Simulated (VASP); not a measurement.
# Ag (P1) in VASP: relaxation of cell and atoms with PBE

Aim: the relaxation of cell and atoms of Ag with PBE.

Everything below comes from runs of VASP 6.6.1. Logs are shortened: lines on timing, memory, paths and dates and some standing lists are left out, and cuts for length are marked.

### Step 1. The cell of the first run

The typed cell holds 10 atoms: a = 3.002 Å, b = 5.023 Å, c = 11.871 Å, α = 91.70°, β = 87.84°, γ = 89.69°.

### Step 2. Relaxation of cell and atoms, PBE

The input, INCAR:

```
SYSTEM = Ag
ALGO = Fast ; EDIFF = 1E-6
EDIFFG = -0.025 ; ENCUT = 600
GGA = PE ; IBRION = 2
ISIF = 3 ; ISMEAR = 0
LASPH = .True. ; LCHARG = .False.
LREAL = .False. ; LWAVE = .False.
NELM = 60 ; NSW = 80
PREC = Accurate ; SIGMA = 0.2
```

The input, KPOINTS:

```
k-points
0
Gamma
  8 4 2
  0 0 0
```

The input, POSCAR:

```
Ag
1.0
    1.4932869645     -2.6030853841     -0.0562063305
   -4.3425197922     -2.5237914624      0.0750774978
    0.2644939297     -0.1088048238    -11.8679387979
Ag
10
Direct
    0.9659027943      0.6765858673      0.1892699297
    0.5135870268      0.1484675019      0.2012906628
    0.9741679504      1.0049508154      1.0122554967
    0.5303875178      0.4723858554     -0.0067980279
    0.5304847392      0.8363886296      0.7889492405
    1.0610776202      0.3416145364      0.8085492947
    0.9921689478      0.6784031567      0.5940374002
    0.4677649463      0.1781978679      0.6109864703
    0.4875849764      0.8471847349      0.3960680637
    0.9768734809      0.3158210346      0.4053914694
```

Potentials or basis: VASP PAW PBE potentials, release 64 (Ag).

Command:

```sh
cat potpaw_PBE.64/Ag/POTCAR > POTCAR
mpirun -np 1 vasp_std > vasp.out
```

OUTCAR:

```text
SYSTEM = Ag
   EDIFF = 1E-6
   EDIFFG = -0.025
   ENCUT = 600
   GGA = PE
   IBRION = 2
   ISIF = 3
   ISMEAR = 0
   LASPH = .True.
   LREAL = .False.
   NELM = 60
   NSW = 80
   PREC = Accurate

 ion  position               nearest neighbor table
   1  0.966  0.677  0.189-   3 2.71   2 2.72   4 2.88   2 2.89   9 2.90   4 2.98   2 2.99   9 3.06
                             2 3.12  10 3.19
   2  0.514  0.148  0.201-   3 2.67   1 2.72   9 2.80   3 2.89   1 2.89  10 2.94  10 2.96   1 2.99
                             4 3.00   1 3.12
   3  0.974  0.005  0.012-   2 2.67   1 2.71   4 2.71   2 2.89   4 2.90   6 3.00   4 3.00   5 3.11
                             4 3.14   5 3.17
   4  0.530  0.472  0.993-   3 2.71   6 2.72   6 2.72   1 2.88   3 2.90   1 2.98   2 3.00   3 3.00
                             5 3.08   3 3.14
   5  0.530  0.836  0.789-   7 2.75   8 2.77   6 2.87   6 2.90   7 2.96   6 2.96   6 3.01   4 3.08
                             3 3.11   3 3.17
   6  0.061  0.342  0.809-   8 2.71   4 2.72   4 2.72   5 2.87   5 2.90   5 2.96   3 3.00   5 3.01
                             8 3.09   7 3.11
   7  0.992  0.678  0.594-   5 2.75  10 2.85   9 2.88   8 2.90   8 2.90   8 2.95   5 2.96   8 2.98
                             9 2.98   6 3.11
   8  0.468  0.178  0.611-   6 2.71   5 2.77   7 2.90   7 2.90  10 2.93   7 2.95   7 2.98  10 2.99
                             9 3.00   6 3.09
   9  0.488  0.847  0.396-  10 2.78  10 2.80   2 2.80   7 2.88   1 2.90   7 2.98   8 3.00  10 3.05
                             1 3.06  10 3.09
  10  0.977  0.316  0.405-   9 2.78   9 2.80   7 2.85   8 2.93   2 2.94   2 2.96   8 2.99   9 3.05
                             9 3.09   1 3.19

  LATTYP: Found a triclinic cell.
 ALAT       =    13.0990554564
 B/A-ratio  =     0.2291401389
 C/A-ratio  =     0.3834787904
 COS(alpha) =     0.0053588403
 COS(beta)  =     0.0292796079
 COS(gamma) =     0.4240649379

  Lattice vectors:

 A1 = (  -2.7220799993,   5.0973659444, -11.7555261369)
 A2 = (  -1.4932869645,   2.6030853841,   0.0562063305)
 A3 = (   4.3425197922,   2.5237914624,  -0.0750774978)

Analysis of symmetry for initial positions (statically):
=====================================================================
 Subroutine PRICEL returns:
 Original cell was already a primitive cell.

 Routine SETGRP: Setting up the symmetry group for a
 triclinic supercell.

 Subroutine GETGRP returns: Found  1 space group operations
 (whereof  1 operations were pure point group operations)
 out of a pool of  2 trial point group operations.

The static configuration has the point symmetry C_1 .

Analysis of symmetry for dynamics (positions and initial velocities):
=====================================================================
 Subroutine PRICEL returns:
 Original cell was already a primitive cell.

 Routine SETGRP: Setting up the symmetry group for a
 triclinic supercell.

 Subroutine GETGRP returns: Found  1 space group operations
 (whereof  1 operations were pure point group operations)
 out of a pool of  2 trial point group operations.

The dynamic configuration has the point symmetry C_1 .

 Subroutine INISYM returns: Found  1 space group operations
 (whereof  1 operations are pure point group operations),
 and found     1 'primitive' translations

----------------------------------------------------------------------------------------

                                     Primitive cell

  volume of cell :     178.7782

  direct lattice vectors                    reciprocal lattice vectors
     1.493286964 -2.603085384 -0.056206330     0.167583985 -0.288160902  0.006376696
    -4.342519792 -2.523791462  0.075077498    -0.172767899 -0.099046568 -0.002942324
     0.264493930 -0.108804824-11.867938798    -0.001886618  0.000738148 -0.084309443

  length of vectors
     3.001519386  5.023209942 11.871384369     0.333409297  0.199167333  0.084333780

  position of ions in fractional coordinates (direct lattice)
     0.965902794  0.676585867  0.189269930
     0.513587027  0.148467502  0.201290663
     0.974167950  0.004950815  0.012255497
     0.530387518  0.472385855  0.993201972
     0.530484739  0.836388630  0.788949241
     0.061077620  0.341614536  0.808549295
     0.992168948  0.678403157  0.594037400
     0.467764946  0.178197868  0.610986470
     0.487584976  0.847184735  0.396068064
     0.976873481  0.315821035  0.405391469

  ion indices of the primitive-cell ions
   primitive index   ion index
                 1           1
                 2           2
                 3           3
                 4           4
                 5           5
                 6           6
                 7           7
                 8           8
                 9           9
                10          10

----------------------------------------------------------------------------------------

 KPOINTS: k-points

Automatic generation of k-mesh.
 Grid dimensions read from file:
 generate k-points for:    8    4    2

 Generating k-lattice:

  Cartesian coordinates                     Fractional coordinates (reciprocal lattice)
     0.020947998 -0.036020113  0.000797087     0.125000000  0.000000000  0.000000000
    -0.043191975 -0.024761642 -0.000735581    -0.000000000  0.250000000 -0.000000000
    -0.000943309  0.000369074 -0.042154722    -0.000000000  0.000000000  0.500000000

  Length of vectors
     0.041676162  0.049791833  0.042166890

  Shift w.r.t. Gamma in fractional coordinates (k-lattice)
     0.000000000  0.000000000  0.000000000

 Subroutine IBZKPT returns following result:
 ===========================================

 Found     36 irreducible k-points:

 Following reciprocal coordinates:
            Coordinates               Weight
  0.000000  0.000000  0.000000      1.000000
  0.125000  0.000000  0.000000      2.000000
  0.250000  0.000000  0.000000      2.000000
  0.375000 -0.000000  0.000000      2.000000
  0.500000  0.000000  0.000000      1.000000
  0.000000  0.250000 -0.000000      2.000000
[... 16 lines left out ...]
  0.500000  0.000000  0.500000      1.000000
  0.000000  0.250000  0.500000      2.000000
 [... further k-points ...]
   k-points           NKPTS =     36   k-points in BZ     NKDIM =     36   number of bands    NBANDS=     66
   number of dos      NEDOS =    301   number of ions     NIONS =     10
   total plane-waves  NPLWV =  92160
   dimension x,y,z NGX =    24 NGY =   40 NGZ =   96
   dimension x,y,z NGXF=    48 NGYF=   80 NGZF=  192
   ions per type =              10
   NGX,Y,Z   is equivalent  to a cutoff of  13.29, 13.24, 13.44 a.u.
   NGXF,Y,Z  is equivalent  to a cutoff of  26.59, 26.48, 26.89 a.u.
 SYSTEM =  Ag
   PREC   = accura    normal or accurate (medium, high low for compatibility)
   ISTART =      0    job   : 0-new  1-cont  2-samecut
   ICHARG =      2    charge: 1-file 2-atom 10-const
   ISPIN  =      1    spin polarized calculation?
   LNONCOLLINEAR =      F non collinear calculations
   LSORBIT =      F    spin-orbit coupling
   LASPH  =      T    aspherical Exc in radial PAW
   ENCUT  =  600.0 eV  44.10 Ry    6.64 a.u.   5.99 10.03 23.71*2*pi/ulx,y,z
   NELM   =     60;   NELMIN=  2; NELMDL= -5     # of ELM steps
   EDIFF  = 0.1E-05   stopping-criterion for ELM
   LREAL  =      F    real-space projection
   EDIFFG = -.3E-01   stopping-criterion for IOM
   NSW    =     80    number of steps for IOM
   IBRION =      2    ionic relax: 0-MD 1-quasi-New 2-CG
   NFREE  =      1    steps in history (QN), initial steepest desc. (CG)
   ISIF   =      3    stress and relaxation
   ISYM   =      2    0-nonsym 1-usesym 2-fastsym
   POTIM  = 0.5000    time-step for ionic-motion
   TEBEG  =    0.0;   TEEND  =   0.0 temperature during run
   PSTRESS=    0.0 pullay stress
   NELECT =     110.0000    total number of electrons
   NUPDOWN=      -1.0000    fix difference up-down
   EMIN   =  10.00;   EMAX   =-10.00  energy-range for DOS
   EFERMI =   0.00;   METHOD = LEGACY
   ISMEAR =     0;   SIGMA  =   0.20  broadening in eV -4-tet -1-fermi 0-gaus
   EFERMI_NEDOS =   21; number of points for ismear=-14 and -15
   IALGO  =     68    algorithm
   IMIX   =      4    mixing-type and parameters
     AMIX     =   0.40;   BMIX     =  1.00
     AMIX_MAG =   1.60;   BMIX_MAG =  1.00
  volume/ion in A,a.u.               =      17.88       120.65
  Fermi-wavevector in a.u.,A,eV,Ry     =   1.392411  2.631276 26.379096  1.938809
  Thomas-Fermi vector in A             =   2.516156
   LORBIT       =      0    0 simple, 1 ext, 2 COOP (PROOUT), +10 PAW based schemes
   GGA     = PE    functional components
   LHFCALC =     F    Hartree Fock is set to
   AEXX    =    0.0000 exact exchange contribution
   IVDW    =     0    specifies the selected vdW correction
   LEPSILON=     F    determine dielectric tensor
   LRPA    =     F    only Hartree local field effects (RPA)
 conjugate gradient relaxation of ions
 non-spin polarized calculation
 RMM-DIIS sequential band-by-band and
 Gauss-broadening in eV      SIGMA  =   0.20
  energy-cutoff  :      600.00
  volume of cell :      178.78
 maximum number of plane-waves:      6010
   NGX = 11   NGY = 21   NGZ = 47

--------------------------------------- Ionic step        1  -------------------------------------------

 number of electron     110.0000003 magnetization

 Free energy of the ion-electron system (eV)
  ---------------------------------------------------
  ext. energy  EPLUGINS =         0.00000000
  ---------------------------------------------------
  free energy    TOTEN  =       -26.65642608 eV

  energy without entropy =      -26.61561786  energy(sigma->0) =      -26.63602197

------------------------ aborting loop because EDIFF is reached ----------------------------------------

  FORCE on cell =-STRESS in cart. coord.  units (eV):
  Direction    XX          YY          ZZ          XY          YZ          ZX
  --------------------------------------------------------------------------------------
  -------------------------------------------------------------------------------------
  Total        2.4510236      0.3355896      4.1716314     -0.2998065     -0.9653206      1.2714547
  in kB       21.9656160      3.0074912     37.3853824     -2.6868102     -8.6510229     11.3945402
  external PRESSURE =      20.7861632 kB  Pullay stress =       0.0000000 kB
[... 113 lines left out ...]
  FREE ENERGIE OF THE ION-ELECTRON SYSTEM (eV)
  ---------------------------------------------------
  free  energy   TOTEN  =       -26.9887498134 eV

  energy  without entropy=      -26.9484313674  energy(sigma->0) =      -26.96859059

[... ionic steps 4 to 20 ...]

--------------------------------------- Ionic step       21  -------------------------------------------

 number of electron     109.9999994 magnetization

------------------------ aborting loop because EDIFF is reached ----------------------------------------

  FORCE on cell =-STRESS in cart. coord.  units (eV):
  Direction    XX          YY          ZZ          XY          YZ          ZX
  --------------------------------------------------------------------------------------
  -------------------------------------------------------------------------------------
  Total        0.0831288     -0.0489405     -0.0010787     -0.0073358     -0.0068769     -0.0275901
  in kB        0.7461856     -0.4393027     -0.0096828     -0.0658483     -0.0617289     -0.2476554
  external PRESSURE =       0.0990667 kB  Pullay stress =       0.0000000 kB
[... 73 lines left out ...]
  energy  without entropy=      -27.1970078137  energy(sigma->0) =      -27.21393312

--------------------------------------- Ionic step       23  -------------------------------------------

 number of electron     109.9999998 magnetization

 Free energy of the ion-electron system (eV)
  ---------------------------------------------------
  ext. energy  EPLUGINS =         0.00000000
  ---------------------------------------------------
  free energy    TOTEN  =       -27.23128436 eV

  energy without entropy =      -27.19752024  energy(sigma->0) =      -27.21440230

 E-fermi :   7.8275     XC(G=0): -11.9407

 val. band max:        7.8032791725   @ k =   0.0000   0.0000   0.5000
 cond. band min:       7.8632446010   @ k =   0.0000   0.2500   0.5000
 fundamental gap:      0.0599654285
 Fermi energy:         7.8275170166

 k-point     1 :       0.0000    0.0000    0.0000
  band No.  band energies     occupation
      1       0.3765      2.00000
      2       1.4040      2.00000
      3       1.4081      2.00000
      4       1.6894      2.00000
      5       1.7520      2.00000
      6       1.7554      2.00000
[... 1645 lines left out ...]
     65      15.5247      0.00000
     66      16.0170      0.00000

 [... further k-points ...]
[... 5 lines left out ...]
  --------------------------------------------------------------------------------------
  -------------------------------------------------------------------------------------
  Total        0.1035993      0.0729413      0.0799110     -0.0037854      0.0025632     -0.0245268
  in kB        0.9304933      0.6551337      0.7177331     -0.0339992      0.0230221     -0.2202916
  external PRESSURE =       0.7677867 kB  Pullay stress =       0.0000000 kB
[... 25 lines left out ...]
  FREE ENERGIE OF THE ION-ELECTRON SYSTEM (eV)
  ---------------------------------------------------
  free  energy   TOTEN  =       -27.2312843597 eV

  energy  without entropy=      -27.1975202358  energy(sigma->0) =      -27.21440230

 reached required accuracy - stopping structural energy minimisation
```

It took 2.3 h on 1 thread of Oxide Virtual Turin-like, shared host; peak memory 0.51 GiB.

Results:

```
Free energy                           : -27.2313 eV
Relaxed volume                        : 17.84 Å³/atom
Relaxed cell                          : a = 2.971 Å, b = 5.017 Å, c = 11.969 Å, α = 90.10°, β = 90.02°, γ = 89.93°
Space group after relaxing (to 0.1 Å) : C2/m (No. 12)
Energy gained by relaxing             : 57.5 meV/atom
Ionic steps                           : 23
Pressure after relaxing               : 0.1 GPa
Largest force after relaxing          : 0.024 eV/Å
Band gap on the k mesh                : zero (bands 55 and 56 overlap by 4.86 eV)
```

Forces in eV/Å, atoms in the order of the input:
```
Ag   0.016 -0.007  0.006
Ag  -0.017 -0.015  0.009
Ag  -0.011  0.004  0.002
Ag  -0.011  0.010 -0.011
Ag  -0.007  0.010 -0.007
Ag  -0.002  0.017  0.007
Ag   0.013  0.010  0.010
Ag   0.004 -0.001 -0.002
Ag   0.004 -0.016 -0.004
Ag   0.010 -0.013 -0.008
```

The path:
| step | energy change (eV) | largest force (eV/Å) | pressure (GPa) | volume (Å³) |
| --- | --- | --- | --- | --- |
| 1 | 0.0000 | 1.4101 | 2.08 | 178.78 |
| 2 | -0.3116 | 0.5741 | -2.06 | 184.82 |
| 3 | -0.3323 | 0.3814 | -3.12 | 186.99 |
| 4 | -0.4898 | 0.3188 | -0.16 | 179.48 |
| 5 | -0.4938 | 0.3409 | 0.50 | 178.17 |
| 6 | -0.5264 | 0.2382 | 0.29 | 178.33 |
| 7 | -0.5482 | 0.1883 | 0.06 | 178.56 |
| 8 | -0.5484 | 0.1850 | 0.07 | 178.58 |
| 9 | -0.5600 | 0.1042 | -0.12 | 178.91 |
| 10 | -0.5645 | 0.0820 | -0.29 | 179.21 |
| 11 | -0.5648 | 0.0871 | -0.37 | 179.30 |
| 12 | -0.5669 | 0.0751 | 0.57 | 177.49 |
| 13 | -0.5676 | 0.0817 | 0.25 | 178.09 |
| 14 | -0.5711 | 0.0500 | 0.15 | 178.26 |
| 15 | -0.5722 | 0.0493 | 0.08 | 178.39 |
| 16 | -0.5730 | 0.0336 | -0.16 | 178.87 |
| 17 | -0.5731 | 0.0327 | -0.22 | 178.95 |
| 18 | -0.5736 | 0.0278 | -0.14 | 178.81 |
| 19 | -0.5739 | 0.0339 | -0.06 | 178.65 |
| 20 | -0.5740 | 0.0641 | 0.11 | 178.34 |
| 21 | -0.5741 | 0.0475 | 0.01 | 178.49 |
| 22 | -0.5744 | 0.0371 | 0.02 | 178.45 |
| 23 | -0.5749 | 0.0237 | 0.08 | 178.38 |

Final structure:
```xyz
10
Lattice="1.4841 -2.5736 0.0002 -4.3427 -2.5115 0.0060 0.0049 0.0061 -11.9689" Properties=species:S:1:pos:R:3 pbc="T T T"
Ag   -1.4050   -4.2274   -2.3858
Ag    0.0289   -1.6852   -2.3896
Ag   -4.3251   -2.5211    0.0058
Ag   -1.4065   -2.5472  -11.9642
Ag   -2.8709   -3.3996   -9.5734
Ag   -1.4413   -0.8580   -9.5785
Ag   -1.4344   -4.2588   -7.1825
Ag   -0.0048   -1.7147   -7.1823
Ag   -2.8753   -3.3468   -4.7798
Ag    0.0370   -3.3787   -4.7803
```

The gap in the log of VASP goes by the Fermi energy; the results here count the filled bands.